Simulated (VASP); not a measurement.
# SnO (Pmn2_1) in VASP: single point with PBEsol

Aim: the single point of SnO with PBEsol.

Program: VASP 6.6.1. These are calculated values, not measurements. Logs are shortened: lines on timing, memory, paths and dates and some standing lists are left out, and cuts for length are marked.

### Step 1. The cell of the first run

The structure is orthorhombic, space group Pmn2_1 (No. 31). The conventional cell has a = 3.317 Å, b = 5.715 Å, c = 3.880 Å, α = 90.00°, β = 90.00°, γ = 90.00°. Sn (site symmetry m) has 3 O at 2.13 to 2.14 Å within 2.8 Å. Within 2.9 Å of O (site symmetry m) lie 3 Sn at 2.13 to 2.14 Å and 4 O at 2.87 Å.

### Step 2. Single point, PBEsol

INCAR reads:

```
SYSTEM = SnO
PREC     = Accurate       ! precision mode
ENCUT    = 600            ! plane-wave cutoff, eV
EDIFF    = 1E-6           ! SCF threshold, eV
ISMEAR   = 0              ! smearing method
SIGMA    = 0.02           ! smearing width, eV
LREAL    = .False.        ! projectors in reciprocal space
LASPH    = .True.         ! aspherical terms in the spheres
NELM     = 120            ! most SCF steps
ALGO     = Normal         ! electronic algorithm
ISIF     = 2              ! what is computed and relaxed
LWAVE    = .False.        ! write WAVECAR
LCHARG   = .False.        ! write CHGCAR
GGA      = PS             ! functional
NBANDS   = 28             ! bands
GGA_COMPAT= .False.
```

KPOINTS reads:

```
Automatic mesh
0
Gamma
  4 2 4
  0 0 0
```

POSCAR reads:

```
SnO
1.0
    3.3168088789      0.0000000000      0.0000000000
    0.0000000000      5.7147714914      0.0000000000
    0.0000000000      0.0000000000      3.8797607141
Sn O
2 2
Direct
    0.0000000000      0.2335817064      0.5268548277
    0.5000000000      0.7664182936      0.0268548277
    0.0000000000      0.8851620658      0.7231461723
    0.5000000000      0.1148379342      0.2231461723
```

Potentials or basis: VASP PAW PBE potentials, release 64 (Sn_d, O).

On the command line:

```sh
> cat potpaw_PBE.64/Sn_d/POTCAR potpaw_PBE.64/O/POTCAR > POTCAR
> mpirun -np 1 vasp_std > vasp.out
```

OUTCAR:

```text
SYSTEM = SnO
   PREC = Accurate
   ENCUT = 600
   EDIFF = 1E-6
   ISMEAR = 0
   LREAL = .False.
   LASPH = .True.
   NELM = 120
   ISIF = 2
   GGA = PS

 ion  position               nearest neighbor table
   1  0.000  0.234  0.527-   3 2.13   4 2.14   4 2.14   2 3.69   2 3.69   2 3.69   2 3.69
   2  0.500  0.766  0.027-   4 2.13   3 2.14   3 2.14   1 3.69   1 3.69   1 3.69   1 3.69
   3  0.000  0.885  0.723-   1 2.13   2 2.14   2 2.14
   4  0.500  0.115  0.223-   2 2.13   1 2.14   1 2.14

  LATTYP: Found a simple orthorhombic cell.
 ALAT       =     3.3168088789
 B/A-ratio  =     1.1697269441
 C/A-ratio  =     1.7229728031

  Lattice vectors:

 A1 = (  -3.3168088789,   0.0000000000,   0.0000000000)
 A2 = (   0.0000000000,   0.0000000000,   3.8797607141)
 A3 = (   0.0000000000,   5.7147714914,   0.0000000000)

Analysis of symmetry for initial positions (statically):
=====================================================================
 Subroutine PRICEL returns:
 Original cell was already a primitive cell.

 Routine SETGRP: Setting up the symmetry group for a
 simple orthorhombic supercell.

 Subroutine GETGRP returns: Found  4 space group operations
 (whereof  2 operations were pure point group operations)
 out of a pool of  8 trial point group operations.

The static configuration has the point symmetry C_1h.
 The point group associated with its full space group is C_2v.

Analysis of symmetry for dynamics (positions and initial velocities):
=====================================================================
 Subroutine PRICEL returns:
 Original cell was already a primitive cell.

 Routine SETGRP: Setting up the symmetry group for a
 simple orthorhombic supercell.

 Subroutine GETGRP returns: Found  4 space group operations
 (whereof  2 operations were pure point group operations)
 out of a pool of  8 trial point group operations.

The dynamic configuration has the point symmetry C_1h.
 The point group associated with its full space group is C_2v.

 Subroutine INISYM returns: Found  4 space group operations
 (whereof  2 operations are pure point group operations),
 and found     1 'primitive' translations

----------------------------------------------------------------------------------------

                                     Primitive cell

  volume of cell :      73.5401

  direct lattice vectors                    reciprocal lattice vectors
     3.316808879  0.000000000  0.000000000     0.301494610  0.000000000  0.000000000
     0.000000000  5.714771491  0.000000000     0.000000000  0.174985124  0.000000000
     0.000000000  0.000000000  3.879760714     0.000000000  0.000000000  0.257747854

  length of vectors
     3.316808879  5.714771491  3.879760714     0.301494610  0.174985124  0.257747854

  position of ions in fractional coordinates (direct lattice)
     0.000000000  0.233581706  0.526854828
     0.500000000  0.766418294  0.026854828
     0.000000000  0.885162066  0.723146172
     0.500000000  0.114837934  0.223146172

  ion indices of the primitive-cell ions
   primitive index   ion index
                 1           1
                 2           2
                 3           3
                 4           4

----------------------------------------------------------------------------------------

 KPOINTS: Automatic mesh

Automatic generation of k-mesh.
 Grid dimensions read from file:
 generate k-points for:    4    2    4

 Generating k-lattice:

  Cartesian coordinates                     Fractional coordinates (reciprocal lattice)
     0.075373653  0.000000000  0.000000000     0.250000000  0.000000000  0.000000000
     0.000000000  0.087492562  0.000000000     0.000000000  0.500000000  0.000000000
     0.000000000  0.000000000  0.064436964     0.000000000  0.000000000  0.250000000

  Length of vectors
     0.075373653  0.087492562  0.064436964

  Shift w.r.t. Gamma in fractional coordinates (k-lattice)
     0.000000000  0.000000000  0.000000000

 Subroutine IBZKPT returns following result:
 ===========================================

 Found     18 irreducible k-points:

 Following reciprocal coordinates:
            Coordinates               Weight
  0.000000  0.000000  0.000000      1.000000
  0.250000  0.000000  0.000000      2.000000
  0.500000  0.000000  0.000000      1.000000
  0.000000  0.500000  0.000000      1.000000
  0.250000  0.500000  0.000000      2.000000
  0.500000  0.500000  0.000000      1.000000
[... 10 lines left out ...]
  0.250000  0.500000  0.500000      2.000000
  0.500000  0.500000  0.500000      1.000000
   k-points           NKPTS =     18   k-points in BZ     NKDIM =     18   number of bands    NBANDS=     28
   number of dos      NEDOS =    301   number of ions     NIONS =      4
   total plane-waves  NPLWV =  43008
   dimension x,y,z NGX =    28 NGY =   48 NGZ =   32
   dimension x,y,z NGXF=    56 NGYF=   96 NGZF=   64
   ions per type =               2   2
   NGX,Y,Z   is equivalent  to a cutoff of  14.03, 13.96, 13.71 a.u.
   NGXF,Y,Z  is equivalent  to a cutoff of  28.07, 27.93, 27.42 a.u.
 SYSTEM =  SnO
   PREC   = accura    normal or accurate (medium, high low for compatibility)
   ISTART =      0    job   : 0-new  1-cont  2-samecut
   ICHARG =      2    charge: 1-file 2-atom 10-const
   ISPIN  =      1    spin polarized calculation?
   LNONCOLLINEAR =      F non collinear calculations
   LSORBIT =      F    spin-orbit coupling
   LASPH  =      T    aspherical Exc in radial PAW
   ENCUT  =  600.0 eV  44.10 Ry    6.64 a.u.   6.62 11.41  7.75*2*pi/ulx,y,z
   NELM   =    120;   NELMIN=  2; NELMDL= -5     # of ELM steps
   EDIFF  = 0.1E-05   stopping-criterion for ELM
   LREAL  =      F    real-space projection
   EDIFFG = 0.1E-04   stopping-criterion for IOM
   NSW    =      0    number of steps for IOM
   IBRION =     -1    ionic relax: 0-MD 1-quasi-New 2-CG
   NFREE  =      0    steps in history (QN), initial steepest desc. (CG)
   ISIF   =      2    stress and relaxation
   ISYM   =      2    0-nonsym 1-usesym 2-fastsym
   POTIM  = 0.5000    time-step for ionic-motion
   TEBEG  =    0.0;   TEEND  =   0.0 temperature during run
   PSTRESS=    0.0 pullay stress
   NELECT =      40.0000    total number of electrons
   NUPDOWN=      -1.0000    fix difference up-down
   EMIN   =  10.00;   EMAX   =-10.00  energy-range for DOS
   EFERMI =   0.00;   METHOD = LEGACY
   ISMEAR =     0;   SIGMA  =   0.02  broadening in eV -4-tet -1-fermi 0-gaus
   EFERMI_NEDOS =   21; number of points for ismear=-14 and -15
   IALGO  =     38    algorithm
   IMIX   =      4    mixing-type and parameters
     AMIX     =   0.40;   BMIX     =  1.00
     AMIX_MAG =   1.60;   BMIX_MAG =  1.00
  volume/ion in A,a.u.               =      18.39       124.07
  Fermi-wavevector in a.u.,A,eV,Ry     =   1.336350  2.525334 24.297694  1.785830
  Thomas-Fermi vector in A             =   2.464983
   LORBIT       =      0    0 simple, 1 ext, 2 COOP (PROOUT), +10 PAW based schemes
   GGA     = PS    functional components
   LHFCALC =     F    Hartree Fock is set to
   AEXX    =    0.0000 exact exchange contribution
   IVDW    =     0    specifies the selected vdW correction
   LEPSILON=     F    determine dielectric tensor
   LRPA    =     F    only Hartree local field effects (RPA)
 non-spin polarized calculation
 Gauss-broadening in eV      SIGMA  =   0.02
  energy-cutoff  :      600.00
  volume of cell :       73.54
 maximum number of plane-waves:      2484
 NGX is ok and might be reduce to    28

 number of electron      40.0000008 magnetization

 Free energy of the ion-electron system (eV)
  ---------------------------------------------------
  ext. energy  EPLUGINS =         0.00000000
  ---------------------------------------------------
  free energy    TOTEN  =       -23.85068894 eV

  energy without entropy =      -23.85068894  energy(sigma->0) =      -23.85068894

 E-fermi :   5.7663     XC(G=0): -10.2518

 val. band max:        5.6586314950   @ k =   0.0000   0.0000   0.0000
 cond. band min:       7.5543620821   @ k =   0.5000   0.5000   0.2500
 fundamental gap:      1.8957305871
 Fermi energy:         5.7662636272

 k-point     1 :       0.0000    0.0000    0.0000
  band No.  band energies     occupation
      1     -15.5626      2.00000
      2     -15.1999      2.00000
      3     -15.1201      2.00000
      4     -15.0682      2.00000
      5     -15.0399      2.00000
      6     -15.0273      2.00000
[... 20 lines left out ...]
     27      14.8092      0.00000
     28      15.2917      0.00000

 k-point     2 :       0.2500    0.0000    0.0000
  band No.  band energies     occupation
      1     -15.5462      2.00000
      2     -15.3009      2.00000
      3     -15.0858      2.00000
      4     -15.0804      2.00000
      5     -15.0624      2.00000
      6     -15.0304      2.00000
[... 20 lines left out ...]
     27      14.5456      0.00000
     28      15.7518      0.00000

 k-point     3 :       0.5000    0.0000    0.0000
  band No.  band energies     occupation
      1     -15.5160      2.00000
      2     -15.5160      2.00000
      3     -15.0599      2.00000
      4     -15.0599      2.00000
      5     -15.0304      2.00000
      6     -15.0304      2.00000
[... 20 lines left out ...]
     27      15.7193      0.00000
     28      15.7193      0.00000

 k-point     4 :       0.0000    0.5000    0.0000
  band No.  band energies     occupation
      1     -15.5522      2.00000
      2     -15.2059      2.00000
      3     -15.1125      2.00000
      4     -15.0645      2.00000
      5     -15.0436      2.00000
      6     -15.0331      2.00000
[... 392 lines left out ...]
     27      15.7495      0.00000
     28      15.7495      0.00000

 k-point    17 :       0.2500    0.5000    0.5000
  band No.  band energies     occupation
      1     -15.4716      2.00000
      2     -15.4716      2.00000
      3     -15.0907      2.00000
      4     -15.0907      2.00000
      5     -15.0315      2.00000
      6     -15.0315      2.00000
[... 20 lines left out ...]
     27      15.9561      0.00000
     28      15.9561      0.00000

 k-point    18 :       0.5000    0.5000    0.5000
  band No.  band energies     occupation
      1     -15.5632      2.00000
      2     -15.5632      2.00000
      3     -15.0825      2.00000
      4     -15.0825      2.00000
      5     -14.9954      2.00000
      6     -14.9954      2.00000
[... 20 lines left out ...]
     27      16.4049      0.00000
     28      16.4050      0.00000

------------------------ aborting loop because EDIFF is reached ----------------------------------------

  FORCE on cell =-STRESS in cart. coord.  units (eV):
  Direction    XX          YY          ZZ          XY          YZ          ZX
  --------------------------------------------------------------------------------------
  -------------------------------------------------------------------------------------
  Total        0.0181040      0.0020949      0.0399401      0.0000000      0.0000000      0.0000000
  in kB        0.3944210      0.0456413      0.8701525      0.0000000      0.0000000      0.0000000
  external PRESSURE =       0.4367383 kB  Pullay stress =       0.0000000 kB

 VOLUME and BASIS-vectors are now :
 -----------------------------------------------------------------------------
  energy-cutoff  :      600.00
  volume of cell :       73.54
      direct lattice vectors                 reciprocal lattice vectors
     3.316808879  0.000000000  0.000000000     0.301494610  0.000000000  0.000000000
     0.000000000  5.714771491  0.000000000     0.000000000  0.174985124  0.000000000
     0.000000000  0.000000000  3.879760714     0.000000000  0.000000000  0.257747854

 POSITION                                       TOTAL-FORCE (eV/Angst)
 -----------------------------------------------------------------------------------
      0.00000      1.33487      2.04407         0.000000      0.080030      0.025578
      1.65840      4.37991      0.10419         0.000000     -0.080030      0.025578
      0.00000      5.05850      2.80563         0.000000     -0.008790     -0.025578
      1.65840      0.65627      0.86575         0.000000      0.008790     -0.025578
 -----------------------------------------------------------------------------------
    total drift:                                0.000000     -0.000000      0.000139

  FREE ENERGIE OF THE ION-ELECTRON SYSTEM (eV)
  ---------------------------------------------------
  free  energy   TOTEN  =       -23.8506889364 eV

  energy  without entropy=      -23.8506889364  energy(sigma->0) =      -23.85068894
```

It took 35 s on 1 thread of Intel Xeon 8481C, shared host; peak memory 0.21 GiB.

What came out:

```
Free energy            : -23.8507 eV
Pressure               : 0.0 GPa
Largest force          : 0.084 eV/Å
Band gap on the k mesh : 1.90 eV (least direct gap 2.59 eV)
```

Forces in eV/Å, atoms in the order of the input:
```
Sn   0.000  0.080  0.026
Sn   0.000 -0.080  0.026
O    0.000 -0.009 -0.026
O    0.000  0.009 -0.026
```

Caveat: the k points lie up to 0.55 Å⁻¹ apart; the PAW data sets were made with another functional, which shifts forces and pressure a little; spin-orbit coupling is left out, which moves the levels of the heavy elements. A k mesh can miss the band edges.
